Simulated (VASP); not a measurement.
**NaW: single point with PBE**

The system is NaW.

```
Na W
1.0
     0.00000    2.51747    2.51747
     2.51747    0.00000    2.51747
     2.51747    2.51747    0.00000
Na W
1 1
Direct
  0.00000 0.00000 0.00000
  0.50000 0.50000 0.50000
```

The cell was generated, and may not be a known phase.

| Quantity | Value |
| --- | --- |
| Program | VASP 6.6.1 |
| Task | single point |
| Functional | PBE |
| Potentials or basis | VASP PAW PBE potentials, release 64 (Na_pv, W_sv) |
| Cutoff | 500 eV |
| k mesh | 6 × 6 × 6 |
| Occupations | gaussian, width 0.1 eV |
| Spin | no spin polarisation |
| Dipole correction | no |
| Further INCAR settings | ALGO = Normal; EDIFF = 1e-06; NBANDS = 18 |

* Pressure: 21.7 GPa
* Band gap on the k mesh: zero (an odd number of electrons rules out a gap without spin polarisation)

Levels at points of the mesh, in eV from the Fermi level:
| k point | band 7 | band 8 | band 9 | band 10 | band 11 | band 12 | band 13 | band 14 | band 15 | band 16 |
| --- | --- | --- | --- | --- | --- | --- | --- | --- | --- | --- |
| (0.00, 0.00, 0.00) | -23.29 | -6.49 | -0.80 | -0.80 | -0.80 | 0.13 | 0.13 | 9.74 | 13.24 | 13.24 |
| (0.50, 0.00, 0.00) | -23.35 | -3.56 | -0.52 | -0.52 | -0.27 | 1.71 | 1.71 | 3.21 | 9.64 | 9.64 |
| (0.50, 0.50, 0.00) | -23.31 | -2.67 | -2.51 | 0.52 | 1.16 | 2.07 | 2.07 | 3.12 | 6.57 | 6.57 |

Wall time 10 s on 1 thread of Intel Xeon 8481C, on a shared host, peak memory 0.16 GiB.

Caveat: the k points lie up to 0.36 Å⁻¹ apart, too coarse for converged energies and pressures of a metal; spin-orbit coupling is left out, which moves the levels of the heavy elements.
